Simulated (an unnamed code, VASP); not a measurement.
**Two plane-wave programs on TiBr2F**

File INCAR:

```
SYSTEM = TiBr2F
PREC     = Accurate       ! precision mode
ENCUT    = 600            ! plane-wave cutoff, eV
EDIFF    = 1E-7           ! SCF threshold, eV
ISMEAR   = 0              ! smearing method
SIGMA    = 0.1            ! smearing width, eV
LREAL    = .FALSE.        ! projectors in reciprocal space
LASPH    = .TRUE.         ! aspherical terms in the spheres
NELM     = 150            ! most SCF steps
ALGO     = Normal         ! electronic algorithm
ISIF     = 3              ! what is computed and relaxed
LWAVE    = .FALSE.        ! write WAVECAR
LCHARG   = .FALSE.        ! write CHGCAR
ISPIN    = 2              ! spin polarisation
MAGMOM   = 1 0 0 0        ! initial moments
LORBIT   = 11             ! projections on sites
LMAXMIX  = 4              ! l up to which the mixer works
GGA      = PE             ! functional
IBRION   = 2              ! ionic algorithm
NSW      = 90             ! ionic steps
EDIFFG   = -0.04          ! ionic threshold
```

The input KPOINTS:

```
Automatic mesh
0
G
  6 6 4
  0 0 0
```

File POSCAR:

```
TiBr2F
1.0
    4.2293198000      0.0000000000      0.0000000000
   -2.1146599000      3.6626983900      0.0000000000
    0.0000000000      0.0000000000      6.3207423200
Ti Br F
1 2 1
Direct
    0.0000000000      0.0000000000      0.5000000000
    0.3333333300      0.6666666700      0.5000000000
    0.6666666700      0.3333333300      0.5000000000
    0.0000000000      0.0000000000      0.0000000000
```

Input for the unnamed code:

```yaml
crystal:
  lattice:
    - [4.2293198, 0.0, 0.0]
    - [-2.1146599, 3.66269839, 0.0]
    - [0.0, 0.0, 6.32074232]
  atoms:
    - { symbol: Ti, position: [0.0, 0.0, 0.5], spin: 1.0 }
    - { symbol: Br, position: [0.33333333, 0.66666667, 0.5] }
    - { symbol: Br, position: [0.66666667, 0.33333333, 0.5] }
    - { symbol: F, position: [0.0, 0.0, 0.0] }
basis:
  ecutwfc: 420
kpoints:
  mp_grid: { grid: [6, 6, 4] }
hamiltonian:
  xc: pbe
scf:
  occupations: { method: gaussian, width: 0.1 }
  lower_state_search: "off"
output:
  forces: true
  stress: true
  eigenvalues: true
  populations: true
magnetization:
  spin_polarized: true
relax:
  adjacent_minimum: "off"
  f_tol: 0.04
  max_steps: 70
  cell: { stress_tol: 0.4 }
```

Alike in both runs: task relaxation of cell and atoms; functional PBE; k mesh 6 × 6 × 4; occupations gaussian, width 0.1 eV; collinear spin.

```csv
,VASP,unnamed code
version,VASP 6.6.1,unnamed code
potentials or method,"VASP PAW PBE potentials, release 64 (Ti_sv, Br, F)","scalar-relativistic, plane waves, PAW"
plane-wave cutoff (eV),600,420
valence electrons in the cell,33,33
```

```csv
,VASP,unnamed code,unnamed code less VASP
"gap on the k mesh at the Fermi level, each at its own relaxed structure (eV)",none,none,-
net moment per atom (μB),0.25,0.25,0.000
size of the moment on the site where the two differ most (μB),0.98,0.76,-0.223
relaxed volume (Å³/atom),21.70,21.84,+0.134
relaxed length of the cell vector where the two differ most in proportion (Å),5.044,5.065,+0.0209
```

Site moments also hang on the region over which each program counts them. A gap of «none» marks a metal or a gap that the smearing closes.

How long it took:

- unnamed code: 5.5 min of wall time on 1 thread of an Intel Xeon at 2.5 GHz (Skylake/Cascade Lake), started by `dft run input.yaml --threads 1 --pin off --max-ram 2560MiB --backend cpu --events-out ev --progress --plain --runs-dir out`.

Each run was timed once on a host shared with other jobs, which can slow it. The unnamed code's time covers its whole relaxation, of 15 steps. The unnamed code was a development build.
